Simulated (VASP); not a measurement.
# Ni (C2/c) in VASP: notebook

Ni is run at these levels: PBEsol; tasks: single point.

Program: VASP 6.6.1. These are calculated values, not measurements. Logs are shortened: lines on timing, memory, paths and dates and some standing lists are left out, and cuts for length are marked.

### Step 1. The cell of the first run

The typed cell holds 2 atoms: a = 4.094 Å, b = 4.094 Å, c = 2.346 Å, α = 97.87°, β = 97.87°, γ = 147.45°.

### Step 2. Single point, PBEsol (9.23 Å³/atom)

INCAR reads:

```
SYSTEM = Ni
PREC = Accurate ; ENCUT = 520
EDIFF = 1E-6 ; ISMEAR = -1
SIGMA = 0.1 ; LREAL = .False.
LASPH = .True. ; NELM = 80
ALGO = Normal ; ISIF = 2
LWAVE = .False. ; LCHARG = .True.
GGA = PS ; LELF = .True.
LVHAR = .True. ; NBANDS = 17
```

KPOINTS reads:

```
regular mesh
0
Gamma
  17 17 16
  0 0 0
```

POSCAR reads:

```
Ni
1.0
   -2.7789524267      2.7793196451      1.1475925543
    2.7793196451     -2.7789524267      1.1475925543
    1.4472021924      1.4472021924     -1.1469199930
Ni
2
Direct
    0.0000237669      0.9999762331      1.0000000000
    0.7499762331      0.2500237669      0.5000000000
```

Potentials or basis: VASP PAW PBE potentials, release 64 (Ni).

On the command line:

```
> cat potpaw_PBE.64/Ni/POTCAR > POTCAR
> mpirun -np 1 vasp_std > vasp.out
```

OUTCAR:

```text
SYSTEM = Ni
   PREC = Accurate
   ENCUT = 520
   EDIFF = 1E-6
   ISMEAR = -1
   LREAL = .False.
   LASPH = .True.
   NELM = 80
   ISIF = 2
   GGA = PS

 ion  position               nearest neighbor table
   1  0.000  1.000  0.000-   2 2.29   2 2.29   2 2.29   2 2.29   2 2.81   2 2.81   2 2.81   2 2.81

   2  0.750  0.250  0.500-   1 2.29   1 2.29   1 2.29   1 2.29   1 2.81   1 2.81   1 2.81   1 2.81

  LATTYP: Found a base centered monoclinic cell.
 ALAT       =     2.2951851674
 B/A-ratio  =     3.4248146333
 C/A-ratio  =     1.0221859810
 COS(beta)  =    -0.4886636935

  Lattice vectors:

 A1 = (  -2.7789524267,   2.7793196451,   1.1475925543)
 A2 = (   2.7793196451,  -2.7789524267,   1.1475925543)
 A3 = (   1.4472021924,   1.4472021924,  -1.1469199930)

Analysis of symmetry for initial positions (statically):
=====================================================================
 Subroutine PRICEL returns:
 Original cell was already a primitive cell.

 Routine SETGRP: Setting up the symmetry group for a
 base centered monoclinic supercell.

 Subroutine GETGRP returns: Found  4 space group operations
 (whereof  2 operations were pure point group operations)
 out of a pool of  4 trial point group operations.

The static configuration has the point symmetry C_2 .
 The point group associated with its full space group is C_2h.

Analysis of symmetry for dynamics (positions and initial velocities):
=====================================================================
 Subroutine PRICEL returns:
 Original cell was already a primitive cell.

 Routine SETGRP: Setting up the symmetry group for a
 base centered monoclinic supercell.

 Subroutine GETGRP returns: Found  4 space group operations
 (whereof  2 operations were pure point group operations)
 out of a pool of  4 trial point group operations.

The dynamic configuration has the point symmetry C_2 .
 The point group associated with its full space group is C_2h.

 Subroutine INISYM returns: Found  4 space group operations
 (whereof  2 operations are pure point group operations),
 and found     1 'primitive' translations

----------------------------------------------------------------------------------------

                                     Primitive cell

  volume of cell :      18.4647
[... 78 lines left out ...]
   NGXF,Y,Z  is equivalent  to a cutoff of  24.36, 24.36, 25.51 a.u.
 SYSTEM =  Ni
   PREC   = accura    normal or accurate (medium, high low for compatibility)
   ISTART =      0    job   : 0-new  1-cont  2-samecut
   ICHARG =      2    charge: 1-file 2-atom 10-const
   ISPIN  =      1    spin polarized calculation?
   LNONCOLLINEAR =      F non collinear calculations
   LSORBIT =      F    spin-orbit coupling
   LASPH  =      T    aspherical Exc in radial PAW
   ENCUT  =  520.0 eV  38.22 Ry    6.18 a.u.   7.61  7.61  4.36*2*pi/ulx,y,z
   NELM   =     80;   NELMIN=  2; NELMDL= -5     # of ELM steps
   EDIFF  = 0.1E-05   stopping-criterion for ELM
   LREAL  =      F    real-space projection
   EDIFFG = 0.1E-04   stopping-criterion for IOM
   NSW    =      0    number of steps for IOM
   IBRION =     -1    ionic relax: 0-MD 1-quasi-New 2-CG
   NFREE  =      0    steps in history (QN), initial steepest desc. (CG)
   ISIF   =      2    stress and relaxation
   ISYM   =      2    0-nonsym 1-usesym 2-fastsym
   POTIM  = 0.5000    time-step for ionic-motion
   TEBEG  =    0.0;   TEEND  =   0.0 temperature during run
   PSTRESS=    0.0 pullay stress
   NELECT =      20.0000    total number of electrons
   NUPDOWN=      -1.0000    fix difference up-down
   EMIN   =  10.00;   EMAX   =-10.00  energy-range for DOS
   EFERMI =   0.00;   METHOD = LEGACY
   ISMEAR =    -1;   SIGMA  =   0.10  broadening in eV -4-tet -1-fermi 0-gaus
   EFERMI_NEDOS =   21; number of points for ismear=-14 and -15
   IALGO  =     38    algorithm
   IMIX   =      4    mixing-type and parameters
     AMIX     =   0.40;   BMIX     =  1.00
     AMIX_MAG =   1.60;   BMIX_MAG =  1.00
  volume/ion in A,a.u.               =       9.23        62.30
  Fermi-wavevector in a.u.,A,eV,Ry     =   1.681270  3.177140 38.459182  2.826670
  Thomas-Fermi vector in A             =   2.764857
   LORBIT       =      0    0 simple, 1 ext, 2 COOP (PROOUT), +10 PAW based schemes
   GGA     = PS    functional components
   LHFCALC =     F    Hartree Fock is set to
   AEXX    =    0.0000 exact exchange contribution
   IVDW    =     0    specifies the selected vdW correction
   LEPSILON=     F    determine dielectric tensor
   LRPA    =     F    only Hartree local field effects (RPA)
 non-spin polarized calculation
  energy-cutoff  :      520.00
  volume of cell :       18.46
 maximum number of plane-waves:       520
   NGX = 15   NGY = 15   NGZ =  9

 number of electron      19.9999999 magnetization

 Free energy of the ion-electron system (eV)
  ---------------------------------------------------
  ext. energy  EPLUGINS =         0.00000000
  ---------------------------------------------------
  free energy    TOTEN  =       -11.83490050 eV

  energy without entropy =      -11.68796951  energy(sigma->0) =      -11.76143500

 E-fermi :  11.5958     XC(G=0): -14.4313

 val. band max:       11.5957304226   @ k =  -0.2941   0.2941   0.4375
 cond. band min:      11.5965124132   @ k =  -0.4118   0.4118   0.4375
 fundamental gap:      0.0007819907
 Fermi energy:        11.5957533362

 k-point     1 :       0.0000    0.0000    0.0000
  band No.  band energies     occupation
      1       1.4682      2.00000
      2       6.1185      2.00000
      3       8.6693      2.00000
      4       9.0759      2.00000
      5       9.6008      2.00000
      6       9.6153      2.00000
[... 457 lines left out ...]
      4       9.1108      2.00000
      5       9.5520      2.00000
      6       9.6076      2.00000
[... 9 lines left out ...]
     16      37.4096      0.00000
     17      39.3051      0.00000

 [... further k-points ...]
[... 5 lines left out ...]
  --------------------------------------------------------------------------------------
  -------------------------------------------------------------------------------------
  Total        4.5558599      4.5558599      4.4115309      0.0766840     -0.0041198     -0.0041199
  in kB      395.3112267    395.3112267    382.7878194      6.6538604     -0.3574771     -0.3574843
  external PRESSURE =     391.1367576 kB  Pullay stress =       0.0000000 kB

 VOLUME and BASIS-vectors are now :
 -----------------------------------------------------------------------------
  energy-cutoff  :      520.00
  volume of cell :       18.46
      direct lattice vectors                 reciprocal lattice vectors
    -2.778952427  2.779319645  1.147592554     0.082667970  0.262579998  0.435639468
     2.779319645 -2.778952427  1.147592554     0.262579998  0.082667970  0.435639468
     1.447202192  1.447202192 -1.146919993     0.345450423  0.345450423 -0.000110541

 POSITION                                       TOTAL-FORCE (eV/Angst)
 -----------------------------------------------------------------------------------
      2.77919     -2.77882      1.14759         0.002535     -0.002535      0.000000
     -0.66565      2.11322      0.57413        -0.002535      0.002535     -0.000000
 -----------------------------------------------------------------------------------
    total drift:                               -0.000000      0.000000      0.000000

  FREE ENERGIE OF THE ION-ELECTRON SYSTEM (eV)
  ---------------------------------------------------
  free  energy   TOTEN  =       -11.8349005003 eV

  energy  without entropy=      -11.6879695053  energy(sigma->0) =      -11.76143500
```

OSZICAR:

```text
N       E                     dE             d eps       ncg     rms          rms(c)
DAV:   1     0.843393124315E+02    0.84339E+02   -0.92971E+03 45954   0.174E+03
DAV:   2    -0.109609008375E+02   -0.95300E+02   -0.89553E+02 42041   0.258E+02
DAV:   3    -0.140906605927E+02   -0.31298E+01   -0.30692E+01 47048   0.610E+01
DAV:   4    -0.141291295235E+02   -0.38469E-01   -0.38452E-01 51371   0.573E+00
DAV:   5    -0.141300710720E+02   -0.94155E-03   -0.94149E-03 47608   0.837E-01    0.176E+01
DAV:   6    -0.122704367052E+02    0.18596E+01   -0.91405E+00 44422   0.677E+01    0.691E+00
DAV:   7    -0.118905278989E+02    0.37991E+00   -0.15128E+00 46322   0.251E+01    0.360E+00
DAV:   8    -0.118377881647E+02    0.52740E-01   -0.22300E-02 64192   0.313E+00    0.768E-01
DAV:   9    -0.118348847363E+02    0.29034E-02   -0.14413E-03 51337   0.409E-01    0.517E-02
DAV:  10    -0.118349002953E+02   -0.15559E-04   -0.12230E-04 47603   0.129E-01    0.285E-02
DAV:  11    -0.118349005003E+02   -0.20499E-06   -0.54709E-06 54945   0.426E-02
   1 F= -.11834901E+02 E0= -.11761435E+02  d E =-.146931E+00
```

Wall time 6.4 min (1 thread of AMD EPYC 7R13 (Zen 3), shared host); peak memory 0.39 GiB.

Results:

| Property | Result |
| --- | --- |
| Free energy | -11.8349 eV |
| Pressure | 39.1 GPa |
| Largest force | 0.004 eV/Å |
| Band gap on the k mesh | zero (bands 10 and 11 overlap by 0.94 eV) |

Forces on the atoms (eV/Å):
```
Ni   0.003 -0.003  0.000
Ni  -0.003  0.003  0.000
```

Stress tensor (GPa, compression positive):
```
39.53  0.67 -0.04
 0.67 39.53 -0.04
-0.04 -0.04 38.28
```

Levels at points of the mesh, in eV from the Fermi level:
| k point | band 7 | band 8 | band 9 | band 10 | band 11 | band 12 | band 13 | band 14 |
| --- | --- | --- | --- | --- | --- | --- | --- | --- |
| (0.00, 0.00, 0.00) | -1.89 | -1.66 | -0.89 | -0.70 | -0.66 | 0.00 | 6.81 | 23.94 |
| (0.00, 0.00, 0.50) | -0.68 | -0.68 | 0.09 | 0.09 | 2.75 | 2.75 | 12.03 | 12.03 |

Caveat: the cell stands under pressure; the PAW data sets were made with another functional, which shifts forces and pressure a little; the run has no spin polarisation.

### Step 3. Single point, PBEsol

This run uses another cell than the first one, of 10.49 Å³/atom.

INCAR reads:

```
SYSTEM = Ni
ALGO = Normal
EDIFF = 1E-7
ENCUT = 520
GGA = PS
ISIF = 2
ISMEAR = -1
ISYM = 0
LASPH = .TRUE.
LCHARG = .FALSE.
LREAL = .FALSE.
LWAVE = .FALSE.
NBANDS = 17
NELM = 60
PREC = Accurate
SIGMA = 0.1
```

KPOINTS reads:

```
k-points
0
G
  15 15 10
  0 0 0
```

POSCAR reads:

```
Ni
1.0
   -2.8999258149      2.9003090191      1.1975495662
    2.9003090191     -2.8999258149      1.1975495662
    1.5102018145      1.5102018145     -1.1968477270
Ni
2
Direct
    0.0000237669      0.9999762331      1.0000000000
    0.7499762331      0.2500237669      0.5000000000
```

Potentials or basis: VASP PAW PBE potentials, release 64 (Ni).

On the command line:

```
> cat potpaw_PBE.64/Ni/POTCAR > POTCAR
> mpirun -np 1 vasp_std > vasp.out
```

Wall time 7.9 min (1 thread of AMD EPYC 7R13 (Zen 3), shared host); peak memory 0.4 GiB.

Results (log left out):

| Property | Result |
| --- | --- |
| Free energy | -12.1045 eV |
| Pressure | 0.0 GPa |
| Band gap on the k mesh | zero (bands 10 and 11 overlap by 0.76 eV) |

Stress tensor (GPa, compression positive):
```
-0.01  0.07  0.00
 0.07 -0.01  0.00
 0.00  0.00 -0.06
```

Levels at points of the mesh, in eV from the Fermi level:
```csv
k point,band 6,band 7,band 8,band 9,band 10,band 11,band 12,band 13,band 14,band 15
"(0.00, 0.00, 0.00)",-1.65,-1.58,-1.39,-0.59,-0.58,-0.55,-0.02,5.84,22.66,24.93
"(0.00, 0.00, 0.50)",-2.57,-0.57,-0.57,0.06,0.06,2.42,2.42,11.05,11.05,11.72
```

Caveat: the PAW data sets were made with another functional, which shifts forces and pressure a little; the run has no spin polarisation. Spin polarisation is off, so any magnetic state and its effect on volume and gap are missing.

### Step 4. Single point, PBEsol (9.65 Å³/atom)

This run uses another cell than the first one, of 9.65 Å³/atom.

INCAR reads:

```
SYSTEM = Ni
PREC = Accurate ; ENCUT = 520
EDIFF = 1E-6 ; ISMEAR = -1
SIGMA = 0.1 ; LREAL = .False.
LASPH = .True. ; NELM = 100
ALGO = Normal ; ISIF = 2
LWAVE = .False. ; LCHARG = .True.
GGA = PS ; LELF = .True.
LVHAR = .True. ; NBANDS = 17
```

KPOINTS reads:

```
regular mesh
0
Gamma
  17 17 16
  0 0 0
```

POSCAR reads:

```
Ni
1.0
   -2.8204354444      2.8208081446      1.1647233270
    2.8208081446     -2.8204354444      1.1647233270
    1.4688054101      1.4688054101     -1.1640407260
Ni
2
Direct
    0.0000237669      0.9999762331      1.0000000000
    0.7499762331      0.2500237669      0.5000000000
```

Potentials or basis: VASP PAW PBE potentials, release 64 (Ni).

On the command line:

```
> cat potpaw_PBE.64/Ni/POTCAR > POTCAR
> mpirun -np 1 vasp_std > vasp.out
```

OUTCAR:

```text
SYSTEM = Ni
   PREC = Accurate
   ENCUT = 520
   EDIFF = 1E-6
   ISMEAR = -1
   LREAL = .False.
   LASPH = .True.
   NELM = 100
   ISIF = 2
   GGA = PS

 ion  position               nearest neighbor table
   1  0.000  1.000  0.000-   2 2.32   2 2.32   2 2.32   2 2.32   2 2.85   2 2.85   2 2.85   2 2.85

   2  0.750  0.250  0.500-   1 2.32   1 2.32   1 2.32   1 2.32   1 2.85   1 2.85   1 2.85   1 2.85

  LATTYP: Found a base centered monoclinic cell.
 ALAT       =     2.3294467136
 B/A-ratio  =     3.4248146332
 C/A-ratio  =     1.0221859810
 COS(beta)  =    -0.4886636934

  Lattice vectors:

 A1 = (  -2.8204354444,   2.8208081446,   1.1647233270)
 A2 = (   2.8208081446,  -2.8204354444,   1.1647233270)
 A3 = (   1.4688054101,   1.4688054101,  -1.1640407260)

Analysis of symmetry for initial positions (statically):
=====================================================================
 Subroutine PRICEL returns:
 Original cell was already a primitive cell.

 Routine SETGRP: Setting up the symmetry group for a
 base centered monoclinic supercell.
[... 159 lines left out ...]

 Free energy of the ion-electron system (eV)
  ---------------------------------------------------
  ext. energy  EPLUGINS =         0.00000000
  ---------------------------------------------------
  free energy    TOTEN  =       -11.99408980 eV

  energy without entropy =      -11.84080978  energy(sigma->0) =      -11.91744979

 E-fermi :  10.8576     XC(G=0): -14.1532

 val. band max:       10.8566109978   @ k =  -0.3529   0.2353   0.0625
 cond. band min:      10.8577712159   @ k =  -0.0588   0.0588   0.0000
 fundamental gap:      0.0011602181
 Fermi energy:        10.8575904459

 k-point     1 :       0.0000    0.0000    0.0000
  band No.  band energies     occupation
      1       1.0735      2.00000
      2       5.6715      2.00000
      3       8.1140      2.00000
      4       8.4962      2.00000
      5       8.9872      2.00000
      6       9.0028      2.00000
[... 457 lines left out ...]
      4       8.5295      2.00000
      5       8.9410      2.00000
      6       8.9958      2.00000
[... 9 lines left out ...]
     16      36.1485      0.00000
     17      37.7799      0.00000

 [... further k-points ...]
[... 5 lines left out ...]
  --------------------------------------------------------------------------------------
  -------------------------------------------------------------------------------------
  Total        2.7621680      2.7621680      2.6772078      0.0533781     -0.0040173     -0.0040174
  in kB      229.2523131    229.2523131    222.2008458      4.4302370     -0.3334266     -0.3334292
  external PRESSURE =     226.9018240 kB  Pullay stress =       0.0000000 kB

 VOLUME and BASIS-vectors are now :
 -----------------------------------------------------------------------------
  energy-cutoff  :      520.00
  volume of cell :       19.30
      direct lattice vectors                 reciprocal lattice vectors
    -2.820435444  2.820808145  1.164723327     0.081452088  0.258717966  0.429232074
     2.820808145 -2.820435444  1.164723327     0.258717966  0.081452088  0.429232074
     1.468805410  1.468805410 -1.164040726     0.340369531  0.340369531 -0.000108915

 POSITION                                       TOTAL-FORCE (eV/Angst)
 -----------------------------------------------------------------------------------
      2.82067     -2.82030      1.16472         0.002149     -0.002149     -0.000000
     -0.67559      2.14477      0.58270        -0.002149      0.002149      0.000000
 -----------------------------------------------------------------------------------
    total drift:                                0.000000     -0.000000      0.000000

  FREE ENERGIE OF THE ION-ELECTRON SYSTEM (eV)
  ---------------------------------------------------
  free  energy   TOTEN  =       -11.9940898037 eV

  energy  without entropy=      -11.8408097803  energy(sigma->0) =      -11.91744979
```

stdout:

```text
POSCAR found type information on POSCAR Ni
 POSCAR found :  1 types and       2 ions
 scaLAPACK will be used
 -----------------------------------------------------------------------------
|                                                                             |
|                                                                             |
|     You enforced a specific xc type in the INCAR file but a different       |
|     I HOPE YOU KNOW WHAT YOU ARE DOING!                                     |
|                                                                             |
 -----------------------------------------------------------------------------

 LDA part: xc-table for (Slater+PW92), standard interpolation
 POSCAR, INCAR and KPOINTS ok, starting setup
 FFT: planning ... GRIDC
 FFT: planning ... GRID_SOFT
 FFT: planning ... GRID
 WAVECAR not read
 entering main loop
```

Wall time 7.5 min (1 thread of AMD EPYC 7R13 (Zen 3), shared host); peak memory 0.4 GiB.

What came out:

```yaml
Free_energy: -11.9941 eV
Pressure: 22.7 GPa
Largest_force: 0.003 eV/Å
Band_gap_on_the_k_mesh: zero (bands 10 and 11 overlap by 0.88 eV)
```

Forces on the atoms (eV/Å):
```
Ni   0.002 -0.002  0.000
Ni  -0.002  0.002  0.000
```

Levels at points of the mesh, in eV from the Fermi level:
| k point | band 7 | band 8 | band 9 | band 10 | band 11 | band 12 | band 13 | band 14 |
| --- | --- | --- | --- | --- | --- | --- | --- | --- |
| (0.00, 0.00, 0.00) | -1.77 | -1.56 | -0.79 | -0.65 | -0.62 | -0.01 | 6.46 | 23.51 |
| (0.00, 0.00, 0.50) | -0.64 | -0.64 | 0.08 | 0.08 | 2.63 | 2.63 | 11.68 | 11.68 |

Caveat: the cell stands under pressure; the PAW data sets were made with another functional, which shifts forces and pressure a little; the run has no spin polarisation.

### Step 5. Overview

```csv
cell,k mesh,gap on the mesh (eV),pressure (GPa)
"a = 4.094, b = 4.094, c = 2.346 Å, angles 97.9, 97.9, 147.4°, 2 atoms",17 × 17 × 16,none,39.1
"a = 4.273, b = 4.273, c = 2.448 Å, angles 97.9, 97.9, 147.4°, 2 atoms",15 × 15 × 10,none,0.0
"a = 4.156, b = 4.156, c = 2.381 Å, angles 97.9, 97.9, 147.4°, 2 atoms",17 × 17 × 16,none,22.7
```

Alike in all rows: task single point; level PBEsol; potentials or basis VASP PAW PBE potentials, release 64 (Ni); no spin polarisation; cutoff (eV) 520; smearing fermi-dirac 0.1 eV.

Caveats: the PAW data sets were made with another functional, which shifts forces and pressure a little; the run has no spin polarisation; the cell stands under pressure (at least some runs).

Absolute energies hang on the potentials; compare differences alone.
